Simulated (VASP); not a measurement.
# GaF in VASP: further runs, part 2 of 2

VASP 6.6.1. The steps go on from the part before.

### Step 4. Single point, PBE0

POSCAR reads:

```
GaF
1.0
    3.1659200000      0.0000000000      0.0000000000
    0.0000000000      3.1659200000      0.0000000000
    0.0000000000      0.0000000000      3.1659200000
Ga F
1 1
Direct
    0.0000000000      0.0000000000      0.0000000000
    0.5000000000      0.5000000000      0.5000000000
```

INCAR.step1 reads:

```
ALGO = Normal
EDIFF = 1E-5
ENCUT = 520
GGA = PE
ISIF = 2
ISMEAR = -1
LASPH = True
LCHARG = False
LREAL = False
LWAVE = True
NBANDS = 17
NELM = 80
PREC = Accurate
SIGMA = 0.05
```

INCAR.step2 reads:

```
AEXX = 0.25
ALGO = Normal
EDIFF = 1E-7
ENCUT = 520
GGA = PE
ISIF = 2
ISMEAR = -1
ISTART = 1
LASPH = True
LCHARG = False
LHFCALC = True
LREAL = False
LWAVE = False
NBANDS = 17
NELM = 80
PREC = Accurate
PRECFOCK = Normal
SIGMA = 0.05
```

KPOINTS reads:

```
k-points
0
Gamma
  4 4 4
```

Potentials or basis: VASP PAW PBE potentials, release 64 (Ga_d, F).

On the command line:

```
$ cat potpaw_PBE.64/Ga_d/POTCAR potpaw_PBE.64/F/POTCAR > POTCAR
$ cp INCAR.step1 INCAR
$ mpirun -np 1 vasp_std > vasp.out
$ cp INCAR.step2 INCAR
$ mpirun -np 1 vasp_std > vasp.out
```

OUTCAR:

```text
AEXX = 0.25
   EDIFF = 1E-7
   ENCUT = 520
   GGA = PE
   ISIF = 2
   ISMEAR = -1
   ISTART = 1
   LASPH = True
   LHFCALC = True
   LREAL = False
   NELM = 80
   PREC = Accurate
   PRECFOCK = Normal

 ion  position               nearest neighbor table
   1  0.000  0.000  0.000-
   2  0.500  0.500  0.500-

  LATTYP: Found a simple cubic cell.
 ALAT       =     3.1659200000

  Lattice vectors:

 A1 = (   3.1659200000,   0.0000000000,   0.0000000000)
 A2 = (   0.0000000000,   3.1659200000,   0.0000000000)
[... 376 lines left out ...]
------------------------ aborting loop because EDIFF is reached ----------------------------------------

  FORCE on cell =-STRESS in cart. coord.  units (eV):
  Direction    XX          YY          ZZ          XY          YZ          ZX
  --------------------------------------------------------------------------------------
  -------------------------------------------------------------------------------------
  Total       -0.0309581     -0.0309581     -0.0309581      0.0000000      0.0000000      0.0000000
  in kB       -1.5630943     -1.5630943     -1.5630943      0.0000000      0.0000000      0.0000000
  external PRESSURE =      -1.5630943 kB  Pullay stress =       0.0000000 kB

 VOLUME and BASIS-vectors are now :
 -----------------------------------------------------------------------------
  energy-cutoff  :      520.00
  volume of cell :       31.73
      direct lattice vectors                 reciprocal lattice vectors
     3.165920000  0.000000000  0.000000000     0.315863951  0.000000000  0.000000000
     0.000000000  3.165920000  0.000000000     0.000000000  0.315863951  0.000000000
     0.000000000  0.000000000  3.165920000     0.000000000  0.000000000  0.315863951

 POSITION                                       TOTAL-FORCE (eV/Angst)
 -----------------------------------------------------------------------------------
      0.00000      0.00000      0.00000         0.000000      0.000000      0.000000
      1.58296      1.58296      1.58296         0.000000      0.000000      0.000000
 -----------------------------------------------------------------------------------
    total drift:                                0.000000      0.000000      0.000000

  FREE ENERGIE OF THE ION-ELECTRON SYSTEM (eV)
  ---------------------------------------------------
  free  energy   TOTEN  =        -9.8460050616 eV

  energy  without entropy=       -9.8460050288  energy(sigma->0) =       -9.84600505
```

OUTCAR.step1:

```text
EDIFF = 1E-5
   ENCUT = 520
   GGA = PE
   ISIF = 2
   ISMEAR = -1
[... 404 lines left out ...]
 -----------------------------------------------------------------------------------
      0.00000      0.00000      0.00000         0.000000      0.000000      0.000000
      1.58296      1.58296      1.58296         0.000000      0.000000      0.000000
 -----------------------------------------------------------------------------------
    total drift:                                0.000000      0.000000     -0.000000

  FREE ENERGIE OF THE ION-ELECTRON SYSTEM (eV)
  ---------------------------------------------------
  free  energy   TOTEN  =        -7.4050921891 eV

  energy  without entropy=       -7.4042872274  energy(sigma->0) =       -7.40468971
```

Wall time 3.4 min (1 thread of Intel Xeon 6975P-C (Granite Rapids), shared host); peak memory 0.14 GiB.

What came out:

```yaml
Free_energy: -9.8460 eV
Pressure: -0.2 GPa
Band_gap_on_the_k_mesh: 1.48 eV, indirect (least direct gap 2.85 eV)
```

Levels at points of the mesh, in eV from the valence-band top:
```tsv
k point	band 7	band 8	band 9	band 10	band 11	band 12	band 13	band 14
(0.00, 0.00, 0.00)	-6.89	-4.75	-4.75	-4.75	10.11	10.11	10.11	11.22
(0.50, 0.00, 0.00)	-8.08	-4.46	-4.46	-1.37	1.48	10.20	10.20	14.11
(0.50, 0.50, 0.00)	-6.18	-6.18	-4.36	-3.01	4.77	4.77	10.63	12.28
(0.50, 0.50, 0.50)	-5.36	-5.36	-5.36	0.00	3.62	3.62	3.62	13.67
```

Caveat: the k points lie up to 0.50 Å⁻¹ apart; the PAW data sets were made with another functional, which shifts forces and pressure a little. A k mesh can miss the band edges.

### Step 5. Single point, r2SCANh

This run uses another cell than the first one, of 14.91 Å³/atom, 0.940 times its volume.

POSCAR reads:

```
GaF
1.0
    3.1012912533      0.0000000000      0.0000000000
    0.0000000000      3.1012912533      0.0000000000
    0.0000000000      0.0000000000      3.1012912533
Ga F
1 1
Direct
    0.0000000000      0.0000000000      0.0000000000
    0.5000000000      0.5000000000      0.5000000000
```

INCAR.step1 reads:

```
  PREC = Accurate
  ENCUT = 520
  EDIFF = 1E-5
  ISMEAR = -1
  SIGMA = 0.05
  LREAL = False
  LASPH = True
  NELM = 100
  ALGO = Normal
  ISIF = 2
  LWAVE = True
  LCHARG = False
  NBANDS = 17
  GGA = PE
```

INCAR.step2 reads:

```
  PREC = Accurate
  ENCUT = 520
  EDIFF = 1E-6
  ISMEAR = -1
  SIGMA = 0.05
  LREAL = False
  LASPH = True
  NELM = 100
  ALGO = Normal
  ISIF = 2
  LWAVE = False
  LCHARG = False
  METAGGA = R2SCAN
  LHFCALC = True
  AEXX = 0.1
  LMIXTAU = True
  PRECFOCK = Normal
  NBANDS = 17
  ISTART = 1
```

KPOINTS reads:

```
regular mesh
0
Gamma
  4 4 4
```

Potentials or basis: VASP PAW PBE potentials, release 64 (Ga_d, F).

On the command line:

```
$ cat potpaw_PBE.64/Ga_d/POTCAR potpaw_PBE.64/F/POTCAR > POTCAR
$ cp INCAR.step1 INCAR
$ mpirun -np 1 vasp_std > vasp.out
$ cp INCAR.step2 INCAR
$ mpirun -np 1 vasp_std > vasp.out
```

OUTCAR:

```text
PREC = Accurate
   ENCUT = 520
   EDIFF = 1E-6
   ISMEAR = -1
   LREAL = False
   LASPH = True
   NELM = 100
   ISIF = 2
   METAGGA = R2SCAN
   LHFCALC = True
   AEXX = 0.1
   PRECFOCK = Normal
   ISTART = 1

 ion  position               nearest neighbor table
   1  0.000  0.000  0.000-
   2  0.500  0.500  0.500-

  LATTYP: Found a simple cubic cell.
 ALAT       =     3.1012912533

  Lattice vectors:

 A1 = (   3.1012912533,   0.0000000000,   0.0000000000)
 A2 = (   0.0000000000,   3.1012912533,   0.0000000000)
 A3 = (   0.0000000000,   0.0000000000,   3.1012912533)

Analysis of symmetry for initial positions (statically):
=====================================================================
 Subroutine PRICEL returns:
 Original cell was already a primitive cell.

 Routine SETGRP: Setting up the symmetry group for a
 simple cubic supercell.

 Subroutine GETGRP returns: Found 48 space group operations
 (whereof 48 operations were pure point group operations)
 out of a pool of 48 trial point group operations.

The static configuration has the point symmetry O_h .

Analysis of symmetry for dynamics (positions and initial velocities):
=====================================================================
 Subroutine PRICEL returns:
 Original cell was already a primitive cell.

 Routine SETGRP: Setting up the symmetry group for a
 simple cubic supercell.

 Subroutine GETGRP returns: Found 48 space group operations
 (whereof 48 operations were pure point group operations)
 out of a pool of 48 trial point group operations.

The dynamic configuration has the point symmetry O_h .
[... 101 lines left out ...]
   IALGO  =     38    algorithm
   IMIX   =      1    mixing-type and parameters
     AMIX     =   0.40;   BMIX     =  1.00
     AMIX_MAG =   1.60;   BMIX_MAG =  1.00
  volume/ion in A,a.u.               =      14.91       100.65
  Fermi-wavevector in a.u.,A,eV,Ry     =   1.432877  2.707745 27.934622  2.053137
  Thomas-Fermi vector in A             =   2.552457
   LORBIT       =      0    0 simple, 1 ext, 2 COOP (PROOUT), +10 PAW based schemes
   METAGGA = R2SCAN    functional components
   LHFCALC =     T    Hartree Fock is set to
   PRECFOCK=normal    Normal, Fast or Accurate (Low or Medium for compatibility)
   ENCUT4O =  -1.0   cutoff for four orbital integrals eV
   NKREDX  =     1    reduce k-point grid by
   NKREDY  =     1    reduce k-point grid by
   NKREDZ  =     1    reduce k-point grid by
   AEXX    =    0.1000 exact exchange contribution
   HFSCREEN=    0.0000 screening length (either q_TF or 0.3 A-1)
   HFSCREENC=   0.0000 screening length for correlation (either q_TF or 0.3 A-1)
   ENCUTFOCK=  -1.0 apply spherical cutoff to Coloumb kernel
   IVDW    =     0    specifies the selected vdW correction
   LEPSILON=     F    determine dielectric tensor
   LRPA    =     F    only Hartree local field effects (RPA)
 non-spin polarized calculation
  energy-cutoff  :      520.00
  volume of cell :       29.83
 maximum number of plane-waves:       840
 NGX is ok and might be reduce to    24
  NGX = 18; NGY = 18; NGZ = 18

 number of electron      19.9999996 magnetization

 Free energy of the ion-electron system (eV)
  ---------------------------------------------------
  ext. energy  EPLUGINS =         0.00000000
  ---------------------------------------------------
  free energy    TOTEN  =       -17.25303324 eV

  energy without entropy =      -17.25281356  energy(sigma->0) =      -17.25292340

 E-fermi :   3.3922     XC(G=0): -10.0582

 val. band max:        3.1705534402   @ k =   0.5000   0.5000   0.5000
 cond. band min:       3.6692232897   @ k =   0.5000   0.0000   0.0000
 fundamental gap:      0.4986698495
 Fermi energy:         3.3922259448

 k-point     1 :       0.0000    0.0000    0.0000
  band No.  band energies     occupation
      1     -22.2309      2.00000
      2     -13.1657      2.00000
      3     -13.1657      2.00000
      4     -12.9749      2.00000
      5     -12.9749      2.00000
      6     -12.9749      2.00000
[... 177 lines left out ...]
      4     -13.1052      2.00000
      5     -12.9193      2.00000
      6     -12.9193      2.00000
[... 9 lines left out ...]
     16      16.4178      0.00000
     17      25.5789      0.00000

------------------------ aborting loop because EDIFF is reached ----------------------------------------

  FORCE on cell =-STRESS in cart. coord.  units (eV):
  Direction    XX          YY          ZZ          XY          YZ          ZX
  --------------------------------------------------------------------------------------
  -------------------------------------------------------------------------------------
  Total        0.3449910      0.3449910      0.3449910      0.0000000      0.0000000     -0.0000000
  in kB       18.5306497     18.5306497     18.5306497      0.0000000      0.0000000     -0.0000000
  external PRESSURE =      18.5306497 kB  Pullay stress =       0.0000000 kB

 VOLUME and BASIS-vectors are now :
 -----------------------------------------------------------------------------
  energy-cutoff  :      520.00
  volume of cell :       29.83
      direct lattice vectors                 reciprocal lattice vectors
     3.101291253  0.000000000  0.000000000     0.322446336  0.000000000  0.000000000
     0.000000000  3.101291253  0.000000000     0.000000000  0.322446336  0.000000000
     0.000000000  0.000000000  3.101291253     0.000000000  0.000000000  0.322446336

 POSITION                                       TOTAL-FORCE (eV/Angst)
 -----------------------------------------------------------------------------------
      0.00000      0.00000      0.00000         0.000000      0.000000      0.000000
      1.55065      1.55065      1.55065         0.000000      0.000000      0.000000
 -----------------------------------------------------------------------------------
    total drift:                               -0.000002     -0.000001     -0.000000

  FREE ENERGIE OF THE ION-ELECTRON SYSTEM (eV)
  ---------------------------------------------------
  free  energy   TOTEN  =       -17.2530332351 eV

  energy  without entropy=      -17.2528135636  energy(sigma->0) =      -17.25292340
```

OUTCAR.step1:

```text
PREC = Accurate
   ENCUT = 520
   EDIFF = 1E-5
   ISMEAR = -1
   LREAL = False
[... 405 lines left out ...]
      0.00000      0.00000      0.00000         0.000000      0.000000      0.000000
      1.55065      1.55065      1.55065         0.000000      0.000000      0.000000
 -----------------------------------------------------------------------------------
    total drift:                                0.000000      0.000000     -0.000000

  FREE ENERGIE OF THE ION-ELECTRON SYSTEM (eV)
  ---------------------------------------------------
  free  energy   TOTEN  =        -7.3836365523 eV

  energy  without entropy=       -7.3804432356  energy(sigma->0) =       -7.38203989
```

Wall time 6.8 min (1 thread of AMD EPYC 7R43 (Zen 3), shared host); peak memory 0.12 GiB.

Results:

```yaml
Free_energy: -17.2530 eV
Pressure: 1.9 GPa
Band_gap_on_the_k_mesh: 0.50 eV, indirect (least direct gap 1.92 eV)
```

Caveat: the k points lie up to 0.51 Å⁻¹ apart; the PAW data sets were made with another functional, which shifts forces and pressure a little. A k mesh can miss the band edges.

### Step 6. Summary

```tsv
task	level	cell	k mesh	cutoff (eV)	grid for exact exchange (PRECFOCK)	share of exact exchange	screening parameter	gap on the mesh (eV)	pressure (GPa)
single point	PBE	a = 3.166 Å, 2 atoms	8 × 8 × 8	520	-	-	-	0.34	-0.1
relaxation of cell and atoms	PBE-based screened hybrid	relaxed from a = 3.166 Å, 2 atoms	4 × 4 × 4	600	Normal	0.25	0.3 1/Å	0.57	0.1
single point	PBE0	a = 3.166 Å, 2 atoms	4 × 4 × 4	520	Normal	-	-	1.48	-0.2
single point	r2SCANh	a = 3.101 Å, 2 atoms	4 × 4 × 4	520	Normal	-	-	0.50	1.9
```

Alike in all rows: potentials or basis VASP PAW PBE potentials, release 64 (Ga_d, F); no spin polarisation; smearing fermi-dirac 0.05 eV.

Caveats: some runs use coarse meshes; the PAW data sets were made with another functional, which shifts forces and pressure a little (some runs); the relaxation stopped at its first step, so nothing moved (some runs).

Total energies depend on the potentials used, so only differences within one code and one set of settings carry meaning.
